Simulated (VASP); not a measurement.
# Mo in VASP: single point with PBEsol

Aim: the single point of Mo with PBEsol.

Program: VASP 6.6.1. These are calculated values, not measurements. Logs are shortened: lines on timing, memory, paths and dates and some standing lists are left out, and cuts for length are marked.

## Step 1: The cell of the first run

The cell holds a slab with vacuum, 4 atoms: a = 2.710 Å, b = 2.710 Å, c = 28.082 Å, α = 90.00°, β = 90.00°, γ = 109.47°.

## Step 2: Single point, PBEsol

File INCAR:

```
PREC = Accurate
ENCUT = 400
EDIFF = 1E-6
ISMEAR = 1
SIGMA = 0.1
LREAL = F
LASPH = T
NELM = 120
ALGO = Normal
ISIF = 2
LWAVE = F
LCHARG = F
LDIPOL = T
IDIPOL = 3
DIPOL = 0.5 0.5 0.329
GGA = PS
NBANDS = 36
GGA_COMPAT = F
NELMDL = -8
```

File KPOINTS:

```
Automatic mesh
0
Gamma
  14 14 1
```

File POSCAR:

```
Mo
1.0
    2.7101784934      0.0000000044      0.0000000000
   -0.9033928603      2.5551807776      0.0000000000
    0.0000000000      0.0000000000     28.0817009941
Mo
4
Direct
    0.0000000000      0.0000000000      0.2136622707
    0.4996557216      0.5003442784      0.2885940570
   -0.0007431916      0.0007431916      0.3678459867
    0.4994031340      0.5005968660      0.4466544353
```

Potentials or basis: VASP PAW PBE potentials, release 64 (Mo_sv).

Run with:

```
cat potpaw_PBE.64/Mo_sv/POTCAR > POTCAR
mpirun -np 1 vasp_std > vasp.out
```

OUTCAR:

```text
PREC = Accurate
   ENCUT = 400
   EDIFF = 1E-6
   ISMEAR = 1
   LREAL = F
   LASPH = T
   NELM = 120
   ISIF = 2
   GGA = PS
   NELMDL = -8

 ion  position               nearest neighbor table
   1  0.000  0.000  0.214-   2 2.62   2 2.62   2 3.05   2 3.05
   2  0.500  0.500  0.289-   1 2.62   1 2.62   3 2.72   3 2.72   1 3.05   1 3.05   3 3.14   3 3.14

   3  0.999  0.001  0.368-   4 2.71   4 2.71   2 2.72   2 2.72   4 3.13   4 3.13   2 3.14   2 3.14

   4  0.499  0.501  0.447-   3 2.71   3 2.71   3 3.13   3 3.13

  LATTYP: Found a base centered orthorhombic cell.
 ALAT       =     3.1294445438
 B/A-ratio  =     1.4142135771
 C/A-ratio  =     8.9733818897

  Lattice vectors:

 A1 = (   2.7101784934,   0.0000000044,   0.0000000000)
 A2 = (  -0.9033928603,   2.5551807776,   0.0000000000)
 A3 = (   0.0000000000,   0.0000000000,  28.0817009941)

Analysis of symmetry for initial positions (statically):
=====================================================================
 Subroutine PRICEL returns:
 Original cell was already a primitive cell.

 Routine SETGRP: Setting up the symmetry group for a
 base centered orthorhombic supercell.

 Subroutine GETGRP returns: Found  2 space group operations
 (whereof  2 operations were pure point group operations)
 out of a pool of  8 trial point group operations.

The static configuration has the point symmetry C_1h.

Analysis of symmetry for dynamics (positions and initial velocities):
=====================================================================
 Subroutine PRICEL returns:
 Original cell was already a primitive cell.

 Routine SETGRP: Setting up the symmetry group for a
 base centered orthorhombic supercell.

 Subroutine GETGRP returns: Found  2 space group operations
 (whereof  2 operations were pure point group operations)
 out of a pool of  8 trial point group operations.

The dynamic configuration has the point symmetry C_1h.

 Subroutine INISYM returns: Found  2 space group operations
 (whereof  2 operations are pure point group operations),
 and found     1 'primitive' translations

----------------------------------------------------------------------------------------

                                     Primitive cell

  volume of cell :     194.4657

  direct lattice vectors                    reciprocal lattice vectors
     2.710178493  0.000000004  0.000000000     0.368979387  0.130453918  0.000000000
    -0.903392860  2.555180778  0.000000000    -0.000000001  0.391361742  0.000000000
     0.000000000  0.000000000 28.081700994     0.000000000  0.000000000  0.035610378

  length of vectors
     2.710178493  2.710178493 28.081700994     0.391361742  0.391361742  0.035610378

  position of ions in fractional coordinates (direct lattice)
     0.000000000  0.000000000  0.213662271
     0.499655722  0.500344278  0.288594057
     0.999256808  0.000743192  0.367845987
     0.499403134  0.500596866  0.446654435

  ion indices of the primitive-cell ions
   primitive index   ion index
                 1           1
                 2           2
                 3           3
                 4           4

----------------------------------------------------------------------------------------

 KPOINTS: Automatic mesh

Automatic generation of k-mesh.
 Grid dimensions read from file:
 generate k-points for:   14   14    1

 Generating k-lattice:

  Cartesian coordinates                     Fractional coordinates (reciprocal lattice)
     0.026355671  0.009318137  0.000000000     0.071428571  0.000000000  0.000000000
    -0.000000000  0.027954410  0.000000000     0.000000000  0.071428571  0.000000000
     0.000000000  0.000000000  0.035610378     0.000000000  0.000000000  1.000000000

  Length of vectors
     0.027954410  0.027954410  0.035610378

  Shift w.r.t. Gamma in fractional coordinates (k-lattice)
     0.000000000  0.000000000  0.000000000

 Subroutine IBZKPT returns following result:
 ===========================================

 Found     57 irreducible k-points:

 Following reciprocal coordinates:
            Coordinates               Weight
  0.000000  0.000000  0.000000      1.000000
  0.071429  0.000000  0.000000      4.000000
  0.142857  0.000000  0.000000      4.000000
  0.214286  0.000000  0.000000      4.000000
  0.285714  0.000000  0.000000      4.000000
  0.357143  0.000000  0.000000      4.000000
[... 16 lines left out ...]
  0.214286  0.142857  0.000000      4.000000
  0.285714  0.142857  0.000000      4.000000
 [... further k-points ...]
   k-points           NKPTS =     57   k-points in BZ     NKDIM =     57   number of bands    NBANDS=     36
   number of dos      NEDOS =    301   number of ions     NIONS =      4
   total plane-waves  NPLWV =  62208
   dimension x,y,z NGX =    18 NGY =   18 NGZ =  192
   dimension x,y,z NGXF=    36 NGYF=   36 NGZF=  384
   ions per type =               4
   NGX,Y,Z   is equivalent  to a cutoff of  11.04, 11.04, 11.37 a.u.
   NGXF,Y,Z  is equivalent  to a cutoff of  22.08, 22.08, 22.73 a.u.
 SYSTEM =  unknown system
   PREC   = accura    normal or accurate (medium, high low for compatibility)
   ISTART =      0    job   : 0-new  1-cont  2-samecut
   ICHARG =      2    charge: 1-file 2-atom 10-const
   ISPIN  =      1    spin polarized calculation?
   LNONCOLLINEAR =      F non collinear calculations
   LSORBIT =      F    spin-orbit coupling
   LASPH  =      T    aspherical Exc in radial PAW
   ENCUT  =  400.0 eV  29.40 Ry    5.42 a.u.   4.42  4.42 45.79*2*pi/ulx,y,z
   NELM   =    120;   NELMIN=  2; NELMDL= -8     # of ELM steps
   EDIFF  = 0.1E-05   stopping-criterion for ELM
   LREAL  =      F    real-space projection
   EDIFFG = 0.1E-04   stopping-criterion for IOM
   NSW    =      0    number of steps for IOM
   IBRION =     -1    ionic relax: 0-MD 1-quasi-New 2-CG
   NFREE  =      0    steps in history (QN), initial steepest desc. (CG)
   ISIF   =      2    stress and relaxation
   ISYM   =      2    0-nonsym 1-usesym 2-fastsym
   POTIM  = 0.5000    time-step for ionic-motion
   TEBEG  =    0.0;   TEEND  =   0.0 temperature during run
   PSTRESS=    0.0 pullay stress
   NELECT =      56.0000    total number of electrons
   NUPDOWN=      -1.0000    fix difference up-down
   EMIN   =  10.00;   EMAX   =-10.00  energy-range for DOS
   EFERMI =   0.00;   METHOD = LEGACY
   ISMEAR =     1;   SIGMA  =   0.10  broadening in eV -4-tet -1-fermi 0-gaus
   EFERMI_NEDOS =   21; number of points for ismear=-14 and -15
   IALGO  =     38    algorithm
   IMIX   =      4    mixing-type and parameters
     AMIX     =   0.40;   BMIX     =  1.00
     AMIX_MAG =   1.60;   BMIX_MAG =  1.00
  volume/ion in A,a.u.               =      48.62       328.08
  Fermi-wavevector in a.u.,A,eV,Ry     =   1.081077  2.042939 15.901495  1.168727
  Thomas-Fermi vector in A             =   2.217084
   LORBIT       =      0    0 simple, 1 ext, 2 COOP (PROOUT), +10 PAW based schemes
   GGA     = PS    functional components
   LHFCALC =     F    Hartree Fock is set to
   AEXX    =    0.0000 exact exchange contribution
   IVDW    =     0    specifies the selected vdW correction
   LEPSILON=     F    determine dielectric tensor
   LRPA    =     F    only Hartree local field effects (RPA)
 non-spin polarized calculation
 Methfessel and Paxton  Order N= 1 SIGMA  =   0.10
  energy-cutoff  :      400.00
  volume of cell :      194.47
 maximum number of plane-waves:      3589
 NGX is ok and might be reduce to    18

 dipolmoment           0.000000      0.000000     -0.026557 electrons x Angstroem

 number of electron      56.0000018 magnetization

 dipolmoment           0.000000      0.000000      0.004743 electrons x Angstroem

 Free energy of the ion-electron system (eV)
  ---------------------------------------------------
  ext. energy  EPLUGINS =         0.00000000
  ---------------------------------------------------
  free energy    TOTEN  =       -44.37810080 eV

  energy without entropy =      -44.37914052  energy(sigma->0) =      -44.37844738

 E-fermi :   0.8317     XC(G=0):  -5.0716

 val. band max:        0.8208036628   @ k =   0.3571   0.0000   0.0000
 cond. band min:       0.8332994226   @ k =   0.2143   0.0000   0.0000
 fundamental gap:      0.0124957598
 Fermi energy:         0.8317116227

 k-point     1 :       0.0000    0.0000    0.0000
  band No.  band energies     occupation
      1     -60.4143      2.00000
      2     -60.2909      2.00000
      3     -60.0898      2.00000
      4     -60.0307      2.00000
      5     -35.0493      2.00000
      6     -34.6341      2.00000
[... 28 lines left out ...]
     35       2.5282     -0.00000
     36       2.6522     -0.00000

 k-point     2 :       0.0714    0.0000    0.0000
  band No.  band energies     occupation
      1     -60.4046      2.00000
      2     -60.2837      2.00000
      3     -60.0838      2.00000
      4     -60.0255      2.00000
      5     -35.0310      2.00000
      6     -34.6367      2.00000
[... 28 lines left out ...]
     35       2.4961     -0.00000
     36       2.6052     -0.00000

 k-point     3 :       0.1429    0.0000    0.0000
  band No.  band energies     occupation
      1     -60.3769      2.00000
      2     -60.2634      2.00000
      3     -60.0670      2.00000
      4     -60.0110      2.00000
      5     -34.9796      2.00000
      6     -34.6540      2.00000
[... 28 lines left out ...]
     35       2.5242     -0.00000
     36       2.5890     -0.00000
[... 742 lines left out ...]
 k-point    23 :       0.2143    0.1429    0.0000
  band No.  band energies     occupation
      1     -60.2768      2.00000
      2     -60.2059      2.00000
      3     -60.0186      2.00000
      4     -59.9723      2.00000
      5     -34.8190      2.00000
      6     -34.7834      2.00000
[... 28 lines left out ...]
     35       2.9945      0.00000
     36       3.1754      0.00000

 k-point    24 :       0.2857    0.1429    0.0000
  band No.  band energies     occupation
      1     -60.2290      2.00000
      2     -60.1815      2.00000
      3     -59.9925      2.00000
      4     -59.9491      2.00000
      5     -34.8853      2.00000
      6     -34.8453      2.00000
[... 28 lines left out ...]
     35       3.1494      0.00000
     36       3.2088      0.00000

 [... further k-points ...]

------------------------ aborting loop because EDIFF is reached ----------------------------------------

 vacuum level on the upper side and lower side of the slab       (xc-potential included)        -0.076        -0.199

  FORCE on cell =-STRESS in cart. coord.  units (eV):
  Direction    XX          YY          ZZ          XY          YZ          ZX
  --------------------------------------------------------------------------------------
  -------------------------------------------------------------------------------------
  Total       -3.6429678     -3.9618301     -1.4959200     -0.4509394     -0.0107084      0.0151439
  in kB      -30.0139378    -32.6410030    -12.3246899     -3.7152311     -0.0882248      0.1247686
  external PRESSURE =     -24.9932102 kB  Pullay stress =       0.0000000 kB

 VOLUME and BASIS-vectors are now :
 -----------------------------------------------------------------------------
  energy-cutoff  :      400.00
  volume of cell :      194.47
      direct lattice vectors                 reciprocal lattice vectors
     2.710178493  0.000000004  0.000000000     0.368979387  0.130453918  0.000000000
    -0.903392860  2.555180778  0.000000000    -0.000000001  0.391361742  0.000000000
     0.000000000  0.000000000 28.081700994     0.000000000  0.000000000  0.035610378

 POSITION                                       TOTAL-FORCE (eV/Angst)
 -----------------------------------------------------------------------------------
      0.00000      0.00000      6.00000        -0.004183      0.002958     -0.096648
      0.90215      1.27847      8.10421         0.000051     -0.000036      0.128456
      2.70749      0.00190     10.32974         0.005307     -0.003752      0.532734
      0.90124      1.27912     12.54282        -0.001175      0.000831     -0.564542
 -----------------------------------------------------------------------------------
    total drift:                                0.000151     -0.000107      0.000072

  FREE ENERGIE OF THE ION-ELECTRON SYSTEM (eV)
  ---------------------------------------------------
  free  energy   TOTEN  =       -44.3781008033 eV

  energy  without entropy=      -44.3791405200  energy(sigma->0) =      -44.37844738

 vacuum level on the upper side and lower side of the slab         5.546         5.420
```

Wall time 8.4 min (1 thread of Intel Xeon 8481C, shared host); peak memory 0.35 GiB.

What came out:

- Free energy: -44.3781 eV
- Largest force: 0.565 eV/Å
- Band gap on the k mesh: zero (bands 28 and 29 overlap by 1.86 eV)

Forces in eV/Å, atoms in the order of the input:
```
Mo  -0.004  0.003 -0.097
Mo   0.000  0.000  0.128
Mo   0.005 -0.004  0.533
Mo  -0.001  0.001 -0.565
```

Levels at points of the mesh, in eV from the Fermi level:
```tsv
k point	band 25	band 26	band 27	band 28	band 29	band 30	band 31	band 32
(0.00, 0.00, 0.00)	-1.53	-1.40	-1.25	-1.08	0.15	0.34	1.14	1.17
(0.50, 0.00, 0.00)	-0.92	-0.89	1.01	1.04	1.53	1.57	1.69	1.75
(0.50, 0.50, 0.00)	-1.58	0.55	0.56	0.85	1.03	1.54	2.75	3.09
```

Caveat: the PAW data sets were made with another functional, which shifts forces and pressure a little.
